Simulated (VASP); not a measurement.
**Ti: single point with PBEsol**

Ti:

```xyz
2
Lattice="1.4508 -2.5129 0.0000 1.4508 2.5129 0.0000 0.0000 0.0000 4.5908" Properties=species:S:1:pos:R:3 pbc="T T T"
Ti    1.4508   -0.8376    1.1477
Ti    1.4508    0.8376    3.4431
```

```yaml
Program: VASP 6.6.1
Task: single point
Functional: PBEsol
Potentials_or_basis: VASP PAW PBE potentials, release 64 (Ti_sv)
Cutoff: 520 eV
k_mesh: 13 × 13 × 7
Occupations: fermi-dirac, width 0.08 eV
Spin: no spin polarisation
Dipole_correction: no
Further_INCAR_settings: ALGO = Normal; EDIFF = 1e-07; NBANDS = 19
```

* Pressure: -0.3 GPa
* Band gap on the k mesh: zero (bands 12 and 13 overlap by 1.13 eV)

Stress tensor (GPa, compression positive):
```
-0.33  0.00  0.00
 0.00 -0.33  0.00
 0.00  0.00 -0.20
```

Levels at points of the mesh, in eV from the Fermi level:
| k point | band 9 | band 10 | band 11 | band 12 | band 13 | band 14 | band 15 | band 16 |
| --- | --- | --- | --- | --- | --- | --- | --- | --- |
| (0.00, 0.00, 0.00) | -6.29 | -2.78 | 0.80 | 0.80 | 0.91 | 0.94 | 1.33 | 1.33 |

It took 42 s on 1 thread of Intel(R) Xeon(R) Platinum 8259CL CPU @ 2.50GHz (Skylake/Cascade Lake), on a shared host, peak memory 0.18 GiB.

Caveat: the PAW data sets were made with another functional, which shifts forces and pressure a little.
